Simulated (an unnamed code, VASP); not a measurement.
# Ti3C2: VASP beside the unnamed code

```
Ti C
1.0
    -3.06405    0.00000    0.00000
    -1.53202   -2.65354    0.00000
     0.00000    0.00000   17.11852
Ti C
6 4
Direct
  0.33333 0.33333 0.52477
  0.66667 0.66667 0.08319
  0.66667 0.66667 0.79998
  0.33333 0.33333 0.35839
  0.00000 0.00000 0.66238
  0.00000 0.00000 0.22079
  0.66667 0.66667 0.58657
  0.33333 0.33333 0.14498
  0.66667 0.66667 0.29660
  0.33333 0.33333 0.73818
```

Alike in both runs: task single point; functional r2SCAN; k mesh 14 × 14 × 3; occupations gaussian, width 0.15 eV; no spin polarisation.

|  | VASP | unnamed code |
| --- | --- | --- |
| version | VASP 6.6.1 | unnamed code |
| potentials or method | VASP PAW PBE potentials, release 64 (Ti_sv, C) | scalar-relativistic, plane waves, PAW |
| plane-wave cutoff (eV) | 520 | 500 |
| valence electrons in the cell | 88 | 88 |

The unnamed code gave:

* gap on the k mesh at the Fermi level (eV): none
* pressure (GPa): -0.3
* traceless stress, the component that is largest in VASP (GPa): -3.54
* rms of the force components (eV/Å): 0.135

Which values does VASP return?

gap on the k mesh at the Fermi level (eV): none; pressure (GPa): 0.4; traceless stress, the component that is largest in VASP (GPa): -3.54; rms of the force components (eV/Å): 0.127.

VASP's potentials were made for PBE, not for r2SCAN. Atom by atom the forces differ by 0.040 eV/Å (rms over components). A gap of «none» marks a metal or a gap that the smearing closes.

Cost of the runs:

- unnamed code: 59 s of wall time on 2 threads of an Intel Xeon at 2.5 GHz (Skylake/Cascade Lake), started by `dft run input.yaml --threads 2 --pin off --max-ram 5120MiB --backend cpu --events-out ev --progress --plain --runs-dir out`.

Each run was timed once on a host shared with other jobs, which can slow it. A run may also have computed things that aren't shown. The unnamed code was a development build.
